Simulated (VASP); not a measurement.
# SiC (P6_3mc) in VASP: a series of runs, part 3 of 3

VASP 6.6.1. Earlier steps stand in the parts before.

**5. Single point, PBEsol+D3(BJ) (9.96 Å³/atom)**

This run uses another cell than the first one, of 9.96 Å³/atom.

The input, INCAR:

```
SYSTEM = SiC
PREC = Accurate ; ENCUT = 600
EDIFF = 1E-6 ; ISMEAR = 0
SIGMA = 0.05 ; LREAL = .FALSE.
LASPH = .TRUE. ; NELM = 120
ALGO = Normal ; ISIF = 2
LWAVE = .FALSE. ; LCHARG = .TRUE.
GGA = PS ; IVDW = 12
LELF = .TRUE. ; LVHAR = .TRUE.
NBANDS = 16 ; GGA_COMPAT = .FALSE.
```

The input, KPOINTS:

```
Automatic mesh
0
G
  8 8 6
  0 0 0
```

The input, POSCAR:

```
SiC
1.0
    3.0382842633      0.0000000000      0.0000000000
   -1.5191421317      2.6312313560      0.0000000000
    0.0000000000      0.0000000000      4.9838253647
Si C
2 2
Direct
    0.3333333333      0.6666666667      0.0045681851
    0.6666666667      0.3333333333      0.5045681851
    0.3333333333      0.6666666667      0.3804318149
    0.6666666667      0.3333333333      0.8804318149
```

Potentials or basis: VASP PAW PBE potentials, release 64 (Si, C).

The run is started by

```bash
$ cat potpaw_PBE.64/Si/POTCAR potpaw_PBE.64/C/POTCAR > POTCAR
$ mpirun -np 1 vasp_std > vasp.out
```

OUTCAR:

```text
SYSTEM = SiC
   PREC = Accurate
   ENCUT = 600
   EDIFF = 1E-6
   ISMEAR = 0
   LREAL = .FALSE.
   LASPH = .TRUE.
   NELM = 120
   ISIF = 2
   GGA = PS
   IVDW = 12
 IVDW          = 12

 ion  position               nearest neighbor table
   1  0.333  0.667  0.005-   4 1.86   4 1.86   4 1.86   3 1.87   2 3.05   2 3.05   2 3.05   2 3.05
                             2 3.05   2 3.05
   2  0.667  0.333  0.505-   3 1.86   3 1.86   3 1.86   4 1.87   1 3.05   1 3.05   1 3.05   1 3.05
                             1 3.05   1 3.05
   3  0.333  0.667  0.380-   2 1.86   2 1.86   2 1.86   1 1.87
   4  0.667  0.333  0.880-   1 1.86   1 1.86   1 1.86   2 1.87

  LATTYP: Found a hexagonal cell.
 ALAT       =     3.0382842633
 C/A-ratio  =     1.6403420262

  Lattice vectors:

 A1 = (   3.0382842633,   0.0000000000,   0.0000000000)
 A2 = (  -1.5191421317,   2.6312313560,   0.0000000000)
 A3 = (   0.0000000000,   0.0000000000,   4.9838253647)

Analysis of symmetry for initial positions (statically):
=====================================================================
 Subroutine PRICEL returns:
 Original cell was already a primitive cell.

 Routine SETGRP: Setting up the symmetry group for a
 hexagonal supercell.

 Subroutine GETGRP returns: Found 12 space group operations
 (whereof  6 operations were pure point group operations)
 out of a pool of 24 trial point group operations.

The static configuration has the point symmetry C_3v.
 The point group associated with its full space group is C_6v.

Analysis of symmetry for dynamics (positions and initial velocities):
=====================================================================
 Subroutine PRICEL returns:
 Original cell was already a primitive cell.

 Routine SETGRP: Setting up the symmetry group for a
 hexagonal supercell.

 Subroutine GETGRP returns: Found 12 space group operations
 (whereof  6 operations were pure point group operations)
 out of a pool of 24 trial point group operations.

The dynamic configuration has the point symmetry C_3v.
 The point group associated with its full space group is C_6v.

 Subroutine INISYM returns: Found 12 space group operations
 (whereof  6 operations are pure point group operations),
 and found     1 'primitive' translations

----------------------------------------------------------------------------------------

                                     Primitive cell

  volume of cell :      39.8428

  direct lattice vectors                    reciprocal lattice vectors
     3.038284263  0.000000000  0.000000000     0.329133127  0.190025099  0.000000000
    -1.519142132  2.631231356  0.000000000     0.000000000  0.380050199  0.000000000
     0.000000000  0.000000000  4.983825365     0.000000000  0.000000000  0.200649085

  length of vectors
     3.038284263  3.038284263  4.983825365     0.380050199  0.380050199  0.200649085

  position of ions in fractional coordinates (direct lattice)
     0.333333333  0.666666667  0.004568185
     0.666666667  0.333333333  0.504568185
     0.333333333  0.666666667  0.380431815
     0.666666667  0.333333333  0.880431815

  ion indices of the primitive-cell ions
   primitive index   ion index
                 1           1
                 2           2
                 3           3
                 4           4

----------------------------------------------------------------------------------------

[... 31 lines left out ...]
  0.125000  0.125000  0.000000      6.000000
[... 16 lines left out ...]
  0.250000  0.000000  0.333333     12.000000
  0.375000  0.000000  0.333333     12.000000
 [... further k-points ...]
   k-points           NKPTS =     40   k-points in BZ     NKDIM =     40   number of bands    NBANDS=     16
   number of dos      NEDOS =    301   number of ions     NIONS =      4
   total plane-waves  NPLWV =  23040
   dimension x,y,z NGX =    24 NGY =   24 NGZ =   40
   dimension x,y,z NGXF=    48 NGYF=   48 NGZF=   80
   ions per type =               2   2
   NGX,Y,Z   is equivalent  to a cutoff of  13.13, 13.13, 13.34 a.u.
   NGXF,Y,Z  is equivalent  to a cutoff of  26.26, 26.26, 26.69 a.u.
 SYSTEM =  SiC
   PREC   = accura    normal or accurate (medium, high low for compatibility)
   ISTART =      0    job   : 0-new  1-cont  2-samecut
   ICHARG =      2    charge: 1-file 2-atom 10-const
   ISPIN  =      1    spin polarized calculation?
   LNONCOLLINEAR =      F non collinear calculations
   LSORBIT =      F    spin-orbit coupling
   LASPH  =      T    aspherical Exc in radial PAW
   ENCUT  =  600.0 eV  44.10 Ry    6.64 a.u.   6.07  6.07  9.95*2*pi/ulx,y,z
   NELM   =    120;   NELMIN=  2; NELMDL= -5     # of ELM steps
   EDIFF  = 0.1E-05   stopping-criterion for ELM
   LREAL  =      F    real-space projection
   EDIFFG = 0.1E-04   stopping-criterion for IOM
   NSW    =      0    number of steps for IOM
   IBRION =     -1    ionic relax: 0-MD 1-quasi-New 2-CG
   NFREE  =      0    steps in history (QN), initial steepest desc. (CG)
   ISIF   =      2    stress and relaxation
   ISYM   =      2    0-nonsym 1-usesym 2-fastsym
   POTIM  = 0.5000    time-step for ionic-motion
   TEBEG  =    0.0;   TEEND  =   0.0 temperature during run
   PSTRESS=    0.0 pullay stress
   NELECT =      16.0000    total number of electrons
   NUPDOWN=      -1.0000    fix difference up-down
   EMIN   =  10.00;   EMAX   =-10.00  energy-range for DOS
   EFERMI =   0.00;   METHOD = LEGACY
   ISMEAR =     0;   SIGMA  =   0.05  broadening in eV -4-tet -1-fermi 0-gaus
   EFERMI_NEDOS =   21; number of points for ismear=-14 and -15
   IALGO  =     38    algorithm
   IMIX   =      4    mixing-type and parameters
     AMIX     =   0.40;   BMIX     =  1.00
     AMIX_MAG =   1.60;   BMIX_MAG =  1.00
  volume/ion in A,a.u.               =       9.96        67.22
  Fermi-wavevector in a.u.,A,eV,Ry     =   1.207808  2.282427 19.848197  1.458801
  Thomas-Fermi vector in A             =   2.343435
   LORBIT       =      0    0 simple, 1 ext, 2 COOP (PROOUT), +10 PAW based schemes
   GGA     = PS    functional components
   LHFCALC =     F    Hartree Fock is set to
   AEXX    =    0.0000 exact exchange contribution
   IVDW    =    12    specifies the selected vdW correction
   LEPSILON=     F    determine dielectric tensor
   LRPA    =     F    only Hartree local field effects (RPA)
 non-spin polarized calculation
 Gauss-broadening in eV      SIGMA  =   0.05
  energy-cutoff  :      600.00
  volume of cell :       39.84
 maximum number of plane-waves:      1348
   NGX = 13   NGY = 13   NGZ = 19

 number of electron      15.9999998 magnetization

 Free energy of the ion-electron system (eV)
  ---------------------------------------------------
  ext. energy  EPLUGINS =         0.00000000
  ---------------------------------------------------
  free energy    TOTEN  =       -31.77839603 eV

  energy without entropy =      -31.77839603  energy(sigma->0) =      -31.77839603

 E-fermi :   8.8688     XC(G=0): -11.6610

 val. band max:        8.6388525773   @ k =   0.0000   0.0000   0.0000
 cond. band min:      10.9576307517   @ k =   0.3750   0.2500   0.0000
 fundamental gap:      2.3187781744
 Fermi energy:         8.8688132191

 k-point     1 :       0.0000    0.0000    0.0000
  band No.  band energies     occupation
      1      -7.2535      2.00000
      2      -3.5031      2.00000
      3      -0.3412      2.00000
      4       7.2974      2.00000
      5       7.2974      2.00000
      6       8.5288      2.00000
[... 433 lines left out ...]
      3       0.8933      2.00000
      4       2.1886      2.00000
      5       4.4851      2.00000
      6       5.8499      2.00000
[... 8 lines left out ...]
     15      20.6215      0.00000
     16      20.9313      0.00000

 [... further k-points ...]

------------------------ aborting loop because EDIFF is reached ----------------------------------------

 Edisp (eV)   -1.00589

 E8    (eV) :    -0.5979

  FORCE on cell =-STRESS in cart. coord.  units (eV):
  Direction    XX          YY          ZZ          XY          YZ          ZX
  --------------------------------------------------------------------------------------
  -------------------------------------------------------------------------------------
  Total       1.26481     1.26481     1.25791    -0.00000     0.00000     0.00000
  in kB      50.86090    50.86090    50.58349    -0.00000     0.00000     0.00000
  external pressure =       50.77 kB  Pullay stress =        0.00 kB

 VOLUME and BASIS-vectors are now :
 -----------------------------------------------------------------------------
  energy-cutoff  :      600.00
  volume of cell :       39.84
      direct lattice vectors                 reciprocal lattice vectors
     3.038284263  0.000000000  0.000000000     0.329133127  0.190025099  0.000000000
    -1.519142132  2.631231356  0.000000000     0.000000000  0.380050199  0.000000000
     0.000000000  0.000000000  4.983825365     0.000000000  0.000000000  0.200649085

 POSITION                                       TOTAL-FORCE (eV/Angst)
 -----------------------------------------------------------------------------------
     -0.00000      1.75415      0.02277        -0.000000      0.000000      0.005557
      1.51914      0.87708      2.51468         0.000000     -0.000000      0.005557
     -0.00000      1.75415      1.89601         0.000000     -0.000000     -0.005557
      1.51914      0.87708      4.38792        -0.000000      0.000000     -0.005557
 -----------------------------------------------------------------------------------
    total drift:                               -0.000000      0.000000     -0.000189

  FREE ENERGIE OF THE ION-ELECTRON SYSTEM (eV)
  ---------------------------------------------------
  free  energy   TOTEN  =       -32.7842840868 eV

  energy  without entropy=      -32.7842840868  energy(sigma->0) =      -32.78428409
```

OSZICAR:

```text
N       E                     dE             d eps       ncg     rms          rms(c)
DAV:   1     0.276155455366E+02    0.27616E+02   -0.77531E+03  1280   0.100E+03
DAV:   2    -0.329699396157E+02   -0.60585E+02   -0.54913E+02  1848   0.169E+02
DAV:   3    -0.355882673597E+02   -0.26183E+01   -0.26083E+01  1712   0.318E+01
DAV:   4    -0.356065002771E+02   -0.18233E-01   -0.18232E-01  1536   0.323E+00
DAV:   5    -0.356066642522E+02   -0.16398E-03   -0.16397E-03  1656   0.295E-01    0.130E+01
DAV:   6    -0.319377762502E+02    0.36689E+01   -0.61941E+00  1624   0.154E+01    0.600E+00
DAV:   7    -0.318110829944E+02    0.12669E+00   -0.11457E+00  1816   0.627E+00    0.248E+00
DAV:   8    -0.317818976728E+02    0.29185E-01   -0.58822E-02  1496   0.147E+00    0.612E-01
DAV:   9    -0.317782572755E+02    0.36404E-02   -0.72561E-03  1616   0.576E-01    0.110E-01
DAV:  10    -0.317783902383E+02   -0.13296E-03   -0.65703E-04  1512   0.154E-01    0.517E-02
DAV:  11    -0.317783958204E+02   -0.55821E-05   -0.30770E-05  1664   0.418E-02    0.117E-02
DAV:  12    -0.317783960323E+02   -0.21190E-06   -0.28547E-06  1544   0.105E-02
   1 F= -.32784284E+02 E0= -.32784284E+02  d E =-.956204E-13
```

It took 18 s on 1 thread of Intel Xeon Platinum 8259CL at 2.50GHz (Skylake/Cascade Lake), shared host; peak memory 0.18 GiB.

What came out:

```yaml
Free_energy: -32.7843 eV
Pressure: 5.1 GPa
Largest_force: 0.006 eV/Å
Band_gap_on_the_k_mesh: 2.32 eV (least direct gap 3.92 eV)
Dispersion_energy_per_atom: -0.251 eV
```

Forces on the atoms (eV/Å):
```
Si   0.000  0.000  0.006
Si   0.000  0.000  0.006
C    0.000  0.000 -0.006
C    0.000  0.000 -0.006
```

Caveat: the cell stands under pressure; the PAW data sets were made with another functional, which shifts forces and pressure a little. A k mesh can miss the band edges.

**6. Single point, PBE**

This run uses another cell than the first one, of 10.34 Å³/atom.

The input, INCAR:

```
PREC = Accurate
ENCUT = 600
EDIFF = 1E-6
ISMEAR = 0
SIGMA = 0.05
LREAL = F
LASPH = T
NELM = 120
ALGO = Normal
ISIF = 2
LWAVE = F
LCHARG = F
GGA = PE
NBANDS = 16
GGA_COMPAT = F
```

The input, KPOINTS:

```
regular mesh
0
Gamma
  8 8 6
```

The input, POSCAR:

```
SiC
1.0
    3.0759991406      0.0000000000      0.0000000000
   -1.5379995703      2.6638933979      0.0000000000
    0.0000000000      0.0000000000      5.0480015332
Si C
2 2
Direct
    0.3333333333      0.6666666667      0.0000000000
    0.6666666667      0.3333333333      0.5000000000
    0.3333333333      0.6666666667      0.3850000000
    0.6666666667      0.3333333333      0.8850000000
```

Potentials or basis: VASP PAW PBE potentials, release 64 (Si, C).

The run is started by

```bash
$ cat potpaw_PBE.64/Si/POTCAR potpaw_PBE.64/C/POTCAR > POTCAR
$ mpirun -np 1 vasp_std > vasp.out
```

It took 25 s on 1 thread of Intel Xeon Platinum 8259CL at 2.50GHz (Skylake/Cascade Lake), shared host; peak memory 0.18 GiB.

The run converged. Its results:

```yaml
Free_energy: -30.0691 eV
Pressure: 3.5 GPa
Largest_force: 0.752 eV/Å
Band_gap_on_the_k_mesh: 2.58 eV (least direct gap 4.08 eV)
```

Forces on the atoms (eV/Å):
```
Si   0.000  0.000  0.752
Si   0.000  0.000  0.752
C    0.000  0.000 -0.752
C    0.000  0.000 -0.752
```

Stress tensor (GPa, compression positive):
```
5.12 0.00 0.00
0.00 5.12 0.00
0.00 0.00 0.27
```

Levels at points of the mesh, in eV from the valence-band top:
| k point | band 6 | band 7 | band 8 | band 9 | band 10 | band 11 |
| --- | --- | --- | --- | --- | --- | --- |
| (0.00, 0.00, 0.00) | -0.28 | -0.28 | 0.00 | 4.62 | 6.03 | 6.51 |
| (0.50, 0.00, 0.00) | -3.54 | -3.26 | -1.49 | 2.59 | 4.20 | 6.74 |
| (0.00, 0.00, 0.50) | -0.97 | -0.97 | -0.97 | 5.71 | 5.71 | 7.17 |
| (0.50, 0.00, 0.50) | -2.69 | -2.34 | -2.34 | 3.17 | 3.17 | 5.00 |

Caveat: the cell stands under pressure.

**7. Overview**

| level | cell | gap on the mesh (eV) | pressure (GPa) | largest force (eV/Å) |
| --- | --- | --- | --- | --- |
| revPBE+D3(BJ) | a = 3.052, b = 3.052, c = 5.007 Å, angles 90.0, 90.0, 120.0°, 4 atoms, atomic positions A | 2.52 | 1.2 | 0.01 |
| revPBE+D3(BJ) | a = 3.039, b = 3.039, c = 4.986 Å, angles 90.0, 90.0, 120.0°, 4 atoms, atomic positions A | 2.50 | 4.1 | 0.01 |
| PBEsol+D3(BJ) | a = 3.050, b = 3.050, c = 5.004 Å, angles 90.0, 90.0, 120.0°, 4 atoms, atomic positions A | 2.34 | 2.2 | - |
| PBEsol+D3(BJ) | a = 3.038, b = 3.038, c = 4.984 Å, angles 90.0, 90.0, 120.0°, 4 atoms, atomic positions A | 2.32 | 5.1 | 0.01 |
| PBE | a = 3.076, b = 3.076, c = 5.048 Å, angles 90.0, 90.0, 120.0°, 4 atoms, atomic positions B | 2.58 | 3.5 | 0.75 |

Alike in all rows: task single point; potentials or basis VASP PAW PBE potentials, release 64 (Si, C); no spin polarisation; k mesh 8 × 8 × 6; cutoff (eV) 600; smearing gaussian 0.05 eV.

Caveats: the PAW data sets were made with another functional, which shifts forces and pressure a little (at least some runs); the cell stands under pressure (at least some runs).

Total energies depend on the potentials used, so only differences within one code and one set of settings carry meaning.
